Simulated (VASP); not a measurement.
# AlB17N17 (a cell with a defect) in VASP: single point with PBE

Aim: the single point of AlB17N17 (a cell with a defect) with PBE.

Everything below comes from runs of VASP 6.6.1. Logs are shortened: lines on timing, memory, paths and dates and some standing lists are left out, and cuts for length are marked.

**1. The cell of the first run**

The cell holds a defect, 35 atoms: a = 7.465 Å, b = 7.465 Å, c = 6.495 Å, α = 90.00°, β = 90.00°, γ = 120.00°.

**2. Single point, PBE, collinear spin**

The input, INCAR:

```
  PREC = Accurate
  ENCUT = 520
  EDIFF = 1E-6
  ISMEAR = -1
  SIGMA = 0.01
  LREAL = Auto
  LASPH = T
  NELM = 200
  ALGO = Normal
  ISIF = 2
  LWAVE = F
  LCHARG = T
  ISPIN = 2
  MAGMOM = 0 0.05 0 0 0 0 0 0.01 0 0 0 0 0.01 0 0.01 0 0.05 0.03 0 0.02 0 0.03 0 0.01 0 0 0.02 0 0 0 0.07 0.01 0.03 0 0.02
  LORBIT = 11
  NUPDOWN = 1.0
  GGA = PE
  LELF = T
  LVHAR = T
  NBANDS = 96
  GGA_COMPAT = F
```

The input, KPOINTS:

```
Automatic mesh
0
Gamma
  1 1 1
```

The input, POSCAR:

```
AlB17N17
1.0
    7.4650312800      0.0000000000      0.0000000000
   -3.7325156400      6.4649067300      0.0000000000
    0.0000000000      0.0000000000      6.4954828800
B N Al
17 17 1
Direct
    0.1101272945      0.2212938345      0.2454752063
    0.2168855802      0.1153899091      0.7146683450
    0.1102573948      0.5546417218      0.2500648574
    0.2210212150      0.4526711865      0.7723976943
    0.1101972673      0.8877045315      0.2450001069
    0.2264340282      0.7864792506      0.7503583783
    0.4431815428      0.2205126941      0.2503853878
    0.5648468351      0.1154032117      0.7854439915
    0.4432728817      0.5549297383      0.2494204095
    0.4433761394      0.8877079345      0.2554559885
    0.5550596475      0.7783283209      0.7752954004
    0.7770554318      0.2213156446      0.2549918198
    0.8881472114      0.1098877416      0.7501919549
    0.7775356275      0.5549184466      0.2511876376
    0.8980779407      0.4527064538      0.7283002800
    0.7768559078      0.8878397229      0.2502890132
    0.8897261858      0.7783366737      0.7243800171
    0.1115075271      0.2281799354      0.7574656251
    0.2210948598      0.1099933889      0.2414379391
    0.1157353314      0.5651863442      0.7507969908
    0.2211663961      0.4433589098      0.2495557343
    0.1168347354      0.8970571800      0.7205210277
    0.2213575530      0.7768393590      0.2500770197
    0.5547691981      0.1100031338      0.2592332289
    0.4364162126      0.5611064709      0.7967712479
    0.5546496085      0.4434271243      0.2505051634
    0.4466956443      0.8970721841      0.7796910705
    0.5547327239      0.7769235056      0.2560788829
    0.7830575550      0.2282088608      0.7432226501
    0.8880342503      0.1101981869      0.2502894750
    0.7912960618      0.5611558142      0.7025240593
    0.8880825982      0.4433595286      0.2506969890
    0.7775952048      0.8887693574      0.7498270860
    0.8880553687      0.7769264445      0.2444694304
    0.5230446319      0.3797887738      0.7489269220
```

Potentials or basis: VASP PAW PBE potentials, release 64 (B, N, Al).

Run with:

```
cat potpaw_PBE.64/B/POTCAR potpaw_PBE.64/N/POTCAR potpaw_PBE.64/Al/POTCAR > POTCAR
mpirun -np 1 vasp_gam > vasp.out
```

OUTCAR:

```text
PREC = Accurate
   ENCUT = 520
   EDIFF = 1E-6
   ISMEAR = -1
   LREAL = Auto
   LASPH = T
   NELM = 200
   ISIF = 2
   ISPIN = 2
   LORBIT = 11
   NUPDOWN = 1.0
   GGA = PE

 ion  position               nearest neighbor table
   1  0.110  0.221  0.245-  21 1.44  30 1.44  19 1.44
   2  0.217  0.115  0.715-  22 1.41  18 1.44  35 2.16
   3  0.110  0.555  0.250-  32 1.44  21 1.44  23 1.44
   4  0.221  0.453  0.772-  25 1.40  20 1.42  18 1.45  35 2.57
   5  0.110  0.888  0.245-  23 1.44  34 1.44  19 1.44
   6  0.226  0.786  0.750-  20 1.43  22 1.44  27 1.44
   7  0.443  0.221  0.250-  19 1.44  24 1.44  26 1.44
   8  0.565  0.115  0.785-  27 1.41  29 1.44  35 2.16
   9  0.443  0.555  0.249-  28 1.44  21 1.44  26 1.44
  10  0.443  0.888  0.255-  23 1.44  28 1.44  24 1.44
  11  0.555  0.778  0.775-  25 1.41  33 1.45  27 1.47
  12  0.777  0.221  0.255-  32 1.44  30 1.44  24 1.44
  13  0.888  0.110  0.750-  33 1.43  18 1.45  29 1.45
  14  0.778  0.555  0.251-  32 1.44  34 1.44  26 1.44
  15  0.898  0.453  0.728-  31 1.40  20 1.41  29 1.45  35 2.57
  16  0.777  0.888  0.250-  34 1.44  28 1.44  30 1.44
  17  0.890  0.778  0.724-  31 1.41  33 1.45  22 1.47
  18  0.112  0.228  0.757-   2 1.44  13 1.45   4 1.45
  19  0.221  0.110  0.241-   7 1.44   1 1.44   5 1.44
  20  0.116  0.565  0.751-  15 1.41   4 1.42   6 1.43
  21  0.221  0.443  0.250-   1 1.44   9 1.44   3 1.44
[... 11 lines left out ...]
  33  0.778  0.889  0.750-  13 1.43  11 1.45  17 1.45
  34  0.888  0.777  0.244-  14 1.44   5 1.44  16 1.44
  35  0.523  0.380  0.749-  25 1.80  31 1.80   2 2.16   8 2.16  15 2.57   4 2.57

  LATTYP: Found a hexagonal cell.
 ALAT       =     7.4650312800
 C/A-ratio  =     0.8701213212

  Lattice vectors:

 A1 = (   7.4650312800,   0.0000000000,   0.0000000000)
 A2 = (  -3.7325156400,   6.4649067300,   0.0000000000)
 A3 = (   0.0000000000,   0.0000000000,   6.4954828800)

Analysis of symmetry for initial positions (statically):
=====================================================================
 Subroutine PRICEL returns:
 Original cell was already a primitive cell.

 Routine SETGRP: Setting up the symmetry group for a
 hexagonal supercell.

 Subroutine GETGRP returns: Found  1 space group operations
 (whereof  1 operations were pure point group operations)
 out of a pool of 24 trial point group operations.

The static configuration has the point symmetry C_1 .

Analysis of symmetry for dynamics (positions and initial velocities):
=====================================================================
 Subroutine PRICEL returns:
 Original cell was already a primitive cell.

 Routine SETGRP: Setting up the symmetry group for a
 hexagonal supercell.

 Subroutine GETGRP returns: Found  1 space group operations
 (whereof  1 operations were pure point group operations)
 out of a pool of 24 trial point group operations.

The dynamic configuration has the point symmetry C_1 .

Analysis of structural, dynamic, and magnetic symmetry:
=====================================================================
 Subroutine PRICEL returns:
 Original cell was already a primitive cell.

 Routine SETGRP: Setting up the symmetry group for a
 hexagonal supercell.

 Subroutine GETGRP returns: Found  1 space group operations
 (whereof  1 operations were pure point group operations)
 out of a pool of 24 trial point group operations.

The overall configuration has the point symmetry C_1 .

 Subroutine INISYM returns: Found  1 space group operations
 (whereof  1 operations are pure point group operations),
 and found     1 'primitive' translations

----------------------------------------------------------------------------------------

                                     Primitive cell

  volume of cell :     313.4768

  direct lattice vectors                    reciprocal lattice vectors
     7.465031280  0.000000000  0.000000000     0.133957912  0.077340636  0.000000000
    -3.732515640  6.464906730  0.000000000     0.000000000  0.154681273  0.000000000
     0.000000000  0.000000000  6.495482880     0.000000000  0.000000000  0.153953142

  length of vectors
     7.465031280  7.465031281  6.495482880     0.154681273  0.154681273  0.153953142

  position of ions in fractional coordinates (direct lattice)
     0.110127295  0.221293835  0.245475206
     0.216885580  0.115389909  0.714668345
     0.110257395  0.554641722  0.250064857
     0.221021215  0.452671186  0.772397694
     0.110197267  0.887704531  0.245000107
     0.226434028  0.786479251  0.750358378
[... 27 lines left out ...]
     0.888055369  0.776926444  0.244469430
     0.523044632  0.379788774  0.748926922

  ion indices of the primitive-cell ions
   primitive index   ion index
                 1           1
                 2           2
                 3           3
                 4           4
                 5           5
                 6           6
[... 27 lines left out ...]
                34          34
                35          35

----------------------------------------------------------------------------------------

 KPOINTS: Automatic mesh

Automatic generation of k-mesh.
 Grid dimensions read from file:
 generate k-points for:    1    1    1

 Generating k-lattice:

  Cartesian coordinates                     Fractional coordinates (reciprocal lattice)
     0.133957912  0.077340636  0.000000000     1.000000000  0.000000000  0.000000000
     0.000000000  0.154681273  0.000000000     0.000000000  1.000000000  0.000000000
     0.000000000  0.000000000  0.153953142     0.000000000  0.000000000  1.000000000

  Length of vectors
     0.154681273  0.154681273  0.153953142

  Shift w.r.t. Gamma in fractional coordinates (k-lattice)
     0.000000000  0.000000000  0.000000000

 Subroutine IBZKPT returns following result:
 ===========================================

 Found      1 irreducible k-points:

 Following reciprocal coordinates:
            Coordinates               Weight
  0.000000  0.000000  0.000000      1.000000
   k-points           NKPTS =      1   k-points in BZ     NKDIM =      1   number of bands    NBANDS=     96
   number of dos      NEDOS =    301   number of ions     NIONS =     35
   total plane-waves  NPLWV = 150528
   dimension x,y,z NGX =    56 NGY =   56 NGZ =   48
   dimension x,y,z NGXF=   112 NGYF=  112 NGZF=   96
   ions per type =              17  17   1
   NGX,Y,Z   is equivalent  to a cutoff of  12.47, 12.47, 12.29 a.u.
   NGXF,Y,Z  is equivalent  to a cutoff of  24.94, 24.94, 24.57 a.u.
 SYSTEM =  unknown system
   PREC   = accura    normal or accurate (medium, high low for compatibility)
   ISTART =      0    job   : 0-new  1-cont  2-samecut
   ICHARG =      2    charge: 1-file 2-atom 10-const
   ISPIN  =      2    spin polarized calculation?
   LNONCOLLINEAR =      F non collinear calculations
   LSORBIT =      F    spin-orbit coupling
   LASPH  =      T    aspherical Exc in radial PAW
   ENCUT  =  520.0 eV  38.22 Ry    6.18 a.u.  13.88 13.88 12.08*2*pi/ulx,y,z
   NELM   =    200;   NELMIN=  2; NELMDL= -5     # of ELM steps
   EDIFF  = 0.1E-05   stopping-criterion for ELM
   LREAL  =      T    real-space projection
   EDIFFG = 0.1E-04   stopping-criterion for IOM
   NSW    =      0    number of steps for IOM
   IBRION =     -1    ionic relax: 0-MD 1-quasi-New 2-CG
   NFREE  =      0    steps in history (QN), initial steepest desc. (CG)
   ISIF   =      2    stress and relaxation
   ISYM   =      2    0-nonsym 1-usesym 2-fastsym
   POTIM  = 0.5000    time-step for ionic-motion
   TEBEG  =    0.0;   TEEND  =   0.0 temperature during run
   PSTRESS=    0.0 pullay stress
   NELECT =     139.0000    total number of electrons
   NUPDOWN=       1.0000    fix difference up-down
   EMIN   =  10.00;   EMAX   =-10.00  energy-range for DOS
   EFERMI =   0.00;   METHOD = LEGACY
   ISMEAR =    -1;   SIGMA  =   0.01  broadening in eV -4-tet -1-fermi 0-gaus
   EFERMI_NEDOS =   21; number of points for ismear=-14 and -15
   IALGO  =     38    algorithm
   IMIX   =      4    mixing-type and parameters
     AMIX     =   0.40;   BMIX     =  1.00
     AMIX_MAG =   1.60;   BMIX_MAG =  1.00
  volume/ion in A,a.u.               =       8.96        60.44
  Fermi-wavevector in a.u.,A,eV,Ry     =   1.248374  2.359084 21.203825  1.558437
  Thomas-Fermi vector in A             =   2.382463
   LORBIT       =     11    0 simple, 1 ext, 2 COOP (PROOUT), +10 PAW based schemes
   GGA     = PE    functional components
   LHFCALC =     F    Hartree Fock is set to
   AEXX    =    0.0000 exact exchange contribution
   IVDW    =     0    specifies the selected vdW correction
   LEPSILON=     F    determine dielectric tensor
   LRPA    =     F    only Hartree local field effects (RPA)
 spin polarized calculation
  energy-cutoff  :      520.00
  volume of cell :      313.48
 maximum number of plane-waves:      4207
 NGX is ok and might be reduce to    54
   NGX = 27   NGY = 27   NGZ = 25

 number of electron     138.9999998 magnetization       0.9999912

 Free energy of the ion-electron system (eV)
  ---------------------------------------------------
  ext. energy  EPLUGINS =         0.00000000
  ---------------------------------------------------
  free energy    TOTEN  =      -295.67168421 eV

  energy without entropy =     -295.67168421  energy(sigma->0) =     -295.67168421

 E-fermi :   2.9582     XC(G=0): -10.2160

 val. band max:        4.9741392784   @ k =   0.0000   0.0000   0.0000
 cond. band min:       5.9291081291   @ k =   0.0000   0.0000   0.0000
 fundamental gap:      0.9549688506
 Fermi energy:         5.2359271997

 spin component 1

 k-point     1 :       0.0000    0.0000    0.0000
  band No.  band energies     occupation
      1     -15.1531      1.00000
      2     -14.7373      1.00000
      3     -13.2752      1.00000
      4     -13.2609      1.00000
      5     -13.2388      1.00000
      6     -13.1321      1.00000
[... 73 lines left out ...]
     80       9.5826      0.00000
     81       9.6330      0.00000
 Fermi energy:         2.9581566195

 spin component 2

 k-point     1 :       0.0000    0.0000    0.0000
  band No.  band energies     occupation
      1     -15.1407      1.00000
      2     -14.7114      1.00000
      3     -13.2484      1.00000
      4     -13.2264      1.00000
      5     -13.2257      1.00000
      6     -13.1254      1.00000
[... 73 lines left out ...]
     80       9.7367      0.00000
     81       9.8564      0.00000
 [bands above 81 left out]

------------------------ aborting loop because EDIFF is reached ----------------------------------------

  FORCE on cell =-STRESS in cart. coord.  units (eV):
  Direction    XX          YY          ZZ          XY          YZ          ZX
  --------------------------------------------------------------------------------------
  -------------------------------------------------------------------------------------
  Total       30.1950110     18.9290042     12.5899369      0.0237099      0.0062096      0.3237582
  in kB      154.3264752     96.7459985     64.3470730      0.1211812      0.0317370      1.6547259
  external PRESSURE =     105.1398489 kB  Pullay stress =       0.0000000 kB

 VOLUME and BASIS-vectors are now :
 -----------------------------------------------------------------------------
  energy-cutoff  :      520.00
  volume of cell :      313.48
      direct lattice vectors                 reciprocal lattice vectors
     7.465031280  0.000000000  0.000000000     0.133957912  0.077340636  0.000000000
    -3.732515640  6.464906730  0.000000000     0.000000000  0.154681273  0.000000000
     0.000000000  0.000000000  6.495482880     0.000000000  0.000000000  0.153953142

 POSITION                                       TOTAL-FORCE (eV/Angst)
 -----------------------------------------------------------------------------------
     -0.00388      1.43064      1.59448        -0.002048     -0.000291     -0.002334
      1.18836      0.74598      4.64212         0.012784      0.004314     -0.018199
     -1.24713      3.58571      1.62429         0.001844     -0.000157     -0.000958
     -0.03967      2.92648      5.01710         0.002989     -0.001184      0.008865
     -2.49075      5.73893      1.59139         0.000422      0.001379     -0.004506
     -1.24521      5.08452      4.87394         0.003408     -0.010606     -0.000612
[... 27 lines left out ...]
      3.72947      5.02276      1.58795        -0.001353     -0.002787      0.000838
      2.48698      2.45530      4.86464         0.008891      0.022038      0.000949
 -----------------------------------------------------------------------------------
    total drift:                                0.003471      0.003980     -0.001124

  FREE ENERGIE OF THE ION-ELECTRON SYSTEM (eV)
  ---------------------------------------------------
  free  energy   TOTEN  =      -295.6716842148 eV

  energy  without entropy=     -295.6716842148  energy(sigma->0) =     -295.67168421

 total charge

# of ion       s       p       d       tot
------------------------------------------
    1        0.741   1.464   0.000   2.206
    2        0.743   1.308   0.000   2.051
    3        0.741   1.463   0.000   2.205
    4        0.756   1.502   0.000   2.258
    5        0.741   1.463   0.000   2.205
    6        0.744   1.462   0.000   2.206
[... 27 lines left out ...]
   34        1.220   2.835   0.000   4.055
   35        0.430   0.462   0.000   0.892
--------------------------------------------------
tot         33.872  72.969   0.000 106.841

 magnetization (x)

# of ion       s       p       d       tot
------------------------------------------
    1        0.000   0.002   0.000   0.002
    2        0.033   0.121   0.000   0.154
    3        0.000   0.006   0.000   0.006
    4        0.000  -0.001   0.000  -0.001
    5        0.000   0.002   0.000   0.002
    6       -0.000   0.005   0.000   0.005
[... 27 lines left out ...]
   34       -0.000  -0.001   0.000  -0.002
   35       -0.002   0.039   0.000   0.037
--------------------------------------------------
tot          0.074   0.466   0.000   0.539
```

Wall time 3.2 min (1 thread of Intel Xeon 8481C, shared host); peak memory 0.48 GiB.

What came out:

* Free energy: -295.6717 eV
* Pressure: 10.5 GPa
* Largest force: 0.026 eV/Å
* Net moment: 1.00 μB per cell
* Site moments: B +0.00, +0.15, +0.01, -0.00, +0.02 (each value once); N +0.03, +0.01, -0.00, +0.00 (each value once); Al +0.04 μB
* Valence electrons inside the program's atomic spheres: B 2.21, 2.05, 2.26, 2.20, 2.17, 2.19 (each value once); N 4.02, 4.05, 4.08, 4.06, 4.03, 4.04 (each value once); Al 0.89

Forces in eV/Å, atoms in the order of the input:
```
B   -0.002  0.000 -0.002
B    0.013  0.004 -0.018
B    0.002  0.000 -0.001
B    0.003 -0.001  0.009
B    0.000  0.001 -0.005
B    0.003 -0.011 -0.001
B    0.000 -0.016 -0.001
B   -0.011  0.007  0.020
B   -0.010  0.001  0.002
B   -0.001  0.002  0.002
B    0.017 -0.004  0.009
B    0.000 -0.004  0.003
B   -0.001  0.005  0.001
B    0.008  0.004 -0.001
B   -0.006 -0.003 -0.009
B   -0.002  0.002  0.002
B   -0.016 -0.003 -0.007
N    0.009  0.004  0.005
N    0.003  0.005 -0.004
N    0.006  0.000  0.001
N    0.003  0.002 -0.001
N    0.012  0.011  0.005
N    0.001  0.000  0.003
N   -0.002  0.006 -0.001
N   -0.005 -0.018 -0.003
N   -0.001  0.000  0.003
N   -0.018  0.007 -0.004
N    0.002 -0.001 -0.005
N   -0.003  0.005 -0.008
N    0.000  0.000 -0.003
N   -0.003 -0.024  0.008
N   -0.005  0.001  0.001
N    0.000  0.003  0.001
N   -0.001 -0.003  0.001
Al   0.009  0.022  0.001
```

Stress tensor (GPa, compression positive):
```
15.43  0.01  0.17
 0.01  9.67  0.00
 0.17  0.00  6.43
```

Caveat: the k points lie up to 0.97 Å⁻¹ apart, too coarse for converged energies, forces and pressures; the total moment is fixed, so each spin has its own Fermi level and the state may be an excited one.
